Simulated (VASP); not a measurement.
# Al3Ni2 (P4/mbm) in VASP: further runs

Runs on Al3Ni2. Level: PBE. Tasks: single point, relaxation of cell and atoms.

Program: VASP 6.6.1. These are calculated values, not measurements. Logs are shortened: lines on timing, memory, paths and dates and some standing lists are left out, and cuts for length are marked.

### 1 The cell of the first run

It takes space group P4/mbm (No. 127, tetragonal). Conventional cell: a = 6.642 Å, b = 6.642 Å, c = 3.026 Å, α = 90.00°, β = 90.00°, γ = 90.00°. Al (site symmetry 4/m) has 4 Ni at 2.55 Å and 10 Al at 2.94 to 3.03 Å within 3.4 Å. Within 3.2 Å of Al (site symmetry m2m) lie 6 Ni at 2.44 to 2.48 Å and 7 Al at 2.86 to 3.03 Å. Ni (site symmetry m2m) has 8 Al at 2.44 to 2.55 Å and 3 Ni at 2.71 to 3.03 Å within 3.2 Å.

### 2 Single point, PBE

Input file INCAR:

```
SYSTEM = Al3Ni2
PREC = Accurate
ENCUT = 520
EDIFF = 1E-6
ISMEAR = 0
SIGMA = 0.1
LREAL = .False.
LASPH = .True.
NELM = 60
ALGO = Fast
ISIF = 2
LWAVE = .False.
LCHARG = .False.
GGA = PE
NBANDS = 40
```

Input file KPOINTS:

```
regular mesh
0
Gamma
  4 4 6
  0 0 0
```

Input file POSCAR:

```
Al3Ni2
1.0
    6.6424350657      0.0000000000      0.0000000000
    0.0000000000      6.6424350657      0.0000000000
    0.0000000000      0.0000000000      3.0259144110
Al Ni
6 4
Direct
    0.0000000000      0.0000000000      0.0000000000
    0.5000000000      0.5000000000      0.0000000000
    0.1519928926      0.6519928926      0.5000000000
    0.3480071074      0.1519928926      0.5000000000
    0.8480071074      0.3480071074      0.5000000000
    0.6519928926      0.8480071074      0.5000000000
    0.3556845527      0.8556845527      0.0000000000
    0.1443154473      0.3556845527      0.0000000000
    0.6443154473      0.1443154473      0.0000000000
    0.8556845527      0.6443154473      0.0000000000
```

Potentials or basis: VASP PAW PBE potentials, release 64 (Al, Ni).

On the command line:

```console
cat potpaw_PBE.64/Al/POTCAR potpaw_PBE.64/Ni/POTCAR > POTCAR
mpirun -np 1 vasp_std > vasp.out
```

OUTCAR:

```text
SYSTEM = Al3Ni2
   PREC = Accurate
   ENCUT = 520
   EDIFF = 1E-6
   ISMEAR = 0
   LREAL = .False.
   LASPH = .True.
   NELM = 60
   ISIF = 2
   GGA = PE

 ion  position               nearest neighbor table
   1  0.000  0.000  0.000-   7 2.55   8 2.55   9 2.55  10 2.55   3 2.94   4 2.94   5 2.94   6 2.94
                             3 2.94   4 2.94   5 2.94   6 2.94
   2  0.500  0.500  0.000-   7 2.55   8 2.55   9 2.55  10 2.55   3 2.94   4 2.94   5 2.94   6 2.94
                             3 2.94   4 2.94   5 2.94   6 2.94
   3  0.152  0.652  0.500-   7 2.44   7 2.44  10 2.48   8 2.48   8 2.48  10 2.48   5 2.86   2 2.94
                             1 2.94   2 2.94   1 2.94
   4  0.348  0.152  0.500-   8 2.44   8 2.44   9 2.48   7 2.48   7 2.48   9 2.48   6 2.86   2 2.94
                             1 2.94   2 2.94   1 2.94
   5  0.848  0.348  0.500-   9 2.44   9 2.44  10 2.48   8 2.48   8 2.48  10 2.48   3 2.86   2 2.94
                             1 2.94   2 2.94   1 2.94
   6  0.652  0.848  0.500-  10 2.44  10 2.44   7 2.48   7 2.48   9 2.48   9 2.48   4 2.86   2 2.94
                             1 2.94   2 2.94   1 2.94
   7  0.356  0.856  0.000-   3 2.44   3 2.44   6 2.48   4 2.48   4 2.48   6 2.48   1 2.55   2 2.55
                             9 2.71
   8  0.144  0.356  0.000-   4 2.44   4 2.44   5 2.48   3 2.48   3 2.48   5 2.48   1 2.55   2 2.55
                            10 2.71
   9  0.644  0.144  0.000-   5 2.44   5 2.44   6 2.48   4 2.48   4 2.48   6 2.48   1 2.55   2 2.55
                             7 2.71
  10  0.856  0.644  0.000-   6 2.44   6 2.44   3 2.48   3 2.48   5 2.48   5 2.48   1 2.55   2 2.55
                             8 2.71

  LATTYP: Found a simple tetragonal cell.
 ALAT       =     6.6424350657
 C/A-ratio  =     0.4555429419

  Lattice vectors:

 A1 = (   6.6424350657,   0.0000000000,   0.0000000000)
 A2 = (   0.0000000000,   6.6424350657,   0.0000000000)
 A3 = (   0.0000000000,   0.0000000000,   3.0259144110)

Analysis of symmetry for initial positions (statically):
=====================================================================
 Subroutine PRICEL returns:
 Original cell was already a primitive cell.

 Routine SETGRP: Setting up the symmetry group for a
 simple tetragonal supercell.

 Subroutine GETGRP returns: Found 16 space group operations
 (whereof  8 operations were pure point group operations)
 out of a pool of 16 trial point group operations.

The static configuration has the point symmetry C_4h.
 The point group associated with its full space group is D_4h.

Analysis of symmetry for dynamics (positions and initial velocities):
=====================================================================
 Subroutine PRICEL returns:
 Original cell was already a primitive cell.

[... 138 lines left out ...]
   ISMEAR =     0;   SIGMA  =   0.10  broadening in eV -4-tet -1-fermi 0-gaus
   EFERMI_NEDOS =   21; number of points for ismear=-14 and -15
   IALGO  =     68    algorithm
   IMIX   =      4    mixing-type and parameters
     AMIX     =   0.40;   BMIX     =  1.00
     AMIX_MAG =   1.60;   BMIX_MAG =  1.00
  volume/ion in A,a.u.               =      13.35        90.10
  Fermi-wavevector in a.u.,A,eV,Ry     =   1.239882  2.343038 20.916341  1.537308
  Thomas-Fermi vector in A             =   2.374346
   LORBIT       =      0    0 simple, 1 ext, 2 COOP (PROOUT), +10 PAW based schemes
   GGA     = PE    functional components
   LHFCALC =     F    Hartree Fock is set to
   AEXX    =    0.0000 exact exchange contribution
   IVDW    =     0    specifies the selected vdW correction
   LEPSILON=     F    determine dielectric tensor
   LRPA    =     F    only Hartree local field effects (RPA)
 non-spin polarized calculation
 RMM-DIIS sequential band-by-band and
 Gauss-broadening in eV      SIGMA  =   0.10
  energy-cutoff  :      520.00
  volume of cell :      133.51
 maximum number of plane-waves:      3635
 NGX is ok and might be reduce to    50
   NGX = 25   NGY = 25   NGZ = 11

 number of electron      58.0000034 magnetization

 Free energy of the ion-electron system (eV)
  ---------------------------------------------------
  ext. energy  EPLUGINS =         0.00000000
  ---------------------------------------------------
  free energy    TOTEN  =       -49.07034473 eV

  energy without entropy =      -49.05959754  energy(sigma->0) =      -49.06497113

 E-fermi :   9.2886     XC(G=0): -11.3887

 val. band max:        9.2865023386   @ k =   0.2500   0.2500   0.0000
 cond. band min:       9.3756550426   @ k =   0.2500   0.2500   0.5000
 fundamental gap:      0.0891527041
 Fermi energy:         9.2885615989

 k-point     1 :       0.0000    0.0000    0.0000
  band No.  band energies     occupation
      1      -1.8071      2.00000
      2       1.4253      2.00000
      3       1.4653      2.00000
      4       1.5000      2.00000
      5       1.5000      2.00000
      6       4.0157      2.00000
[... 1021 lines left out ...]
     39      12.4601      0.00000
     40      12.7130      0.00000

------------------------ aborting loop because EDIFF is reached ----------------------------------------

  FORCE on cell =-STRESS in cart. coord.  units (eV):
  Direction    XX          YY          ZZ          XY          YZ          ZX
  --------------------------------------------------------------------------------------
  -------------------------------------------------------------------------------------
  Total       -0.0957064     -0.0957064     -0.1425959      0.0000000      0.0000000      0.0000000
  in kB       -1.1485248     -1.1485248     -1.7112220      0.0000000      0.0000000      0.0000000
  external PRESSURE =      -1.3360905 kB  Pullay stress =       0.0000000 kB

 VOLUME and BASIS-vectors are now :
 -----------------------------------------------------------------------------
  energy-cutoff  :      520.00
  volume of cell :      133.51
      direct lattice vectors                 reciprocal lattice vectors
     6.642435066  0.000000000  0.000000000     0.150547200  0.000000000  0.000000000
     0.000000000  6.642435066  0.000000000     0.000000000  0.150547200  0.000000000
     0.000000000  0.000000000  3.025914411     0.000000000  0.000000000  0.330478614

 POSITION                                       TOTAL-FORCE (eV/Angst)
 -----------------------------------------------------------------------------------
      0.00000      0.00000      0.00000         0.000000     -0.000000      0.000000
      3.32122      3.32122      0.00000         0.000000     -0.000000      0.000000
      1.00960      4.33082      1.51296        -0.000852     -0.000852      0.000000
      2.31161      1.00960      1.51296         0.000852     -0.000852      0.000000
      5.63283      2.31161      1.51296         0.000852      0.000852      0.000000
      4.33082      5.63283      1.51296        -0.000852      0.000852     -0.000000
      2.36261      5.68383      0.00000        -0.000636     -0.000636      0.000000
      0.95861      2.36261      0.00000         0.000636     -0.000636      0.000000
      4.27982      0.95861      0.00000         0.000636      0.000636      0.000000
      5.68383      4.27982      0.00000        -0.000636      0.000636     -0.000000
 -----------------------------------------------------------------------------------
    total drift:                               -0.000000      0.000000      0.000000

  FREE ENERGIE OF THE ION-ELECTRON SYSTEM (eV)
  ---------------------------------------------------
  free  energy   TOTEN  =       -49.0703447260 eV

  energy  without entropy=      -49.0595975365  energy(sigma->0) =      -49.06497113
```

Wall time 1.8 min (1 thread of Intel Xeon Platinum 8488C (Sapphire Rapids), shared host); peak memory 0.28 GiB.

What came out:

* Free energy: -49.0703 eV
* Pressure: -0.1 GPa
* Band gap on the k mesh: zero (bands 29 and 30 overlap by 1.68 eV)

### 3 Relaxation of cell and atoms, PBE

This run uses another cell than the first one, of 14.66 Å³/atom.

Input file INCAR:

```
SYSTEM = Al3Ni2
ALGO = Fast ; EDIFF = 1E-6
EDIFFG = -0.04 ; ENCUT = 600
GGA = PE ; IBRION = 2
ISIF = 3 ; ISMEAR = 0
LASPH = .TRUE. ; LCHARG = .FALSE.
LREAL = .FALSE. ; LWAVE = .FALSE.
NELM = 60 ; NSW = 90
PREC = Accurate ; SIGMA = 0.1
```

Input file KPOINTS:

```
k-points
0
G
  4 4 6
  0 0 0
```

Input file POSCAR:

```
Al3Ni2
1.0
    6.6328124701      0.0000000000      0.0000000000
    0.0000000000      6.6328124701      0.0000000000
    0.0000000000      0.0000000000      3.3322007946
Al Ni
6 4
Direct
    0.0000000000      0.0000000000      0.0000000000
    0.5000000000      0.5000000000      0.0000000000
    0.1800000000      0.6800000000      0.5000000000
    0.3200000000      0.1800000000      0.5000000000
    0.8200000000      0.3200000000      0.5000000000
    0.6800000000      0.8200000000      0.5000000000
    0.3800000000      0.8800000000      0.0000000000
    0.1200000000      0.3800000000      0.0000000000
    0.6200000000      0.1200000000      0.0000000000
    0.8800000000      0.6200000000      0.0000000000
```

Potentials or basis: VASP PAW PBE potentials, release 64 (Al, Ni).

On the command line:

```console
cat potpaw_PBE.64/Al/POTCAR potpaw_PBE.64/Ni/POTCAR > POTCAR
mpirun -np 1 vasp_std > vasp.out
```

Wall time 22 min (1 thread of Intel Xeon Platinum 8488C (Sapphire Rapids), shared host); peak memory 0.37 GiB.

It converged, with:

```
Free energy                           : -49.0715 eV
Relaxed volume                        : 13.31 Å³/atom
Relaxed cell                          : a = 6.645 Å, b = 6.645 Å, c = 3.013 Å, α = 90.00°, β = 90.00°, γ = 90.00°
Space group after relaxing (to 0.1 Å) : P4/mbm (No. 127)
Energy gained by relaxing             : 152.1 meV/atom
Ionic steps                           : 13
Pressure after relaxing               : 0.2 GPa
Largest force after relaxing          : 0.033 eV/Å
Band gap on the k mesh                : zero (bands 29 and 30 overlap by 1.67 eV)
```

Forces in eV/Å, atoms in the order of the input:
```
Al   0.000  0.000  0.000
Al   0.000  0.000  0.000
Al   0.015  0.015  0.000
Al  -0.015  0.015  0.000
Al  -0.015 -0.015  0.000
Al   0.015 -0.015  0.000
Ni  -0.023 -0.023  0.000
Ni   0.023 -0.023  0.000
Ni   0.023  0.023  0.000
Ni  -0.023  0.023  0.000
```

Stress tensor (GPa, compression positive):
```
0.19 0.00 0.00
0.00 0.19 0.00
0.00 0.00 0.35
```

The path:
```csv
step,energy change (eV),largest force (eV/Å),pressure (GPa),volume (Å³)
1,0.0000,1.7593,-7.51,146.60
2,0.1174,1.0173,4.03,132.47
3,-0.6853,1.0041,3.07,132.23
4,-1.0105,0.8539,0.17,134.13
5,-1.3736,0.6095,-3.21,136.86
6,-1.3968,0.4982,-4.14,137.86
7,-1.4922,0.1279,2.27,131.13
8,-1.5132,0.0836,0.03,133.03
9,-1.5132,0.0736,0.13,132.93
10,-1.5180,0.0096,-0.04,133.20
11,-1.5191,0.0443,-0.14,133.36
12,-1.5192,0.0579,-0.22,133.41
13,-1.5208,0.0327,0.24,133.05
```

Final structure:
```
Al Ni
1.0
     6.64483    0.00000    0.00000
     0.00000    6.64483    0.00000
     0.00000    0.00000    3.01341
Al Ni
6 4
Direct
  0.00000 0.00000 0.00000
  0.50000 0.50000 0.00000
  0.15207 0.65207 0.50000
  0.34793 0.15207 0.50000
  0.84793 0.34793 0.50000
  0.65207 0.84793 0.50000
  0.35610 0.85610 0.00000
  0.14390 0.35610 0.00000
  0.64390 0.14390 0.00000
  0.85610 0.64390 0.00000
```

Levels at points of the mesh, in eV from the Fermi level:
| k point | band 25 | band 26 | band 27 | band 28 | band 29 | band 30 | band 31 | band 32 | band 33 | band 34 |
| --- | --- | --- | --- | --- | --- | --- | --- | --- | --- | --- |
| (0.00, 0.00, 0.00) | -1.80 | -1.70 | -1.45 | -1.31 | -1.31 | 1.88 | 1.92 | 3.93 | 4.60 | 4.60 |
| (0.50, 0.00, 0.00) | -1.88 | -1.88 | -1.55 | -1.55 | 0.59 | 0.59 | 1.57 | 1.57 | 2.94 | 2.94 |
| (0.50, 0.50, 0.00) | -1.65 | -1.65 | -1.40 | -1.40 | -0.60 | -0.60 | 0.56 | 0.56 | 3.46 | 3.46 |
| (0.00, 0.00, 0.50) | -1.36 | -1.34 | -1.13 | -1.02 | -1.02 | -0.75 | 0.58 | 0.59 | 0.59 | 1.03 |
| (0.50, 0.00, 0.50) | -1.57 | -1.57 | -1.08 | -1.08 | -0.33 | -0.33 | 0.14 | 0.14 | 1.14 | 1.14 |
| (0.50, 0.50, 0.50) | -1.22 | -1.22 | -1.15 | -1.15 | 0.91 | 0.91 | 1.51 | 1.51 | 1.51 | 1.51 |

Spin polarisation is off, so any magnetic state and its effect on volume and gap are missing.
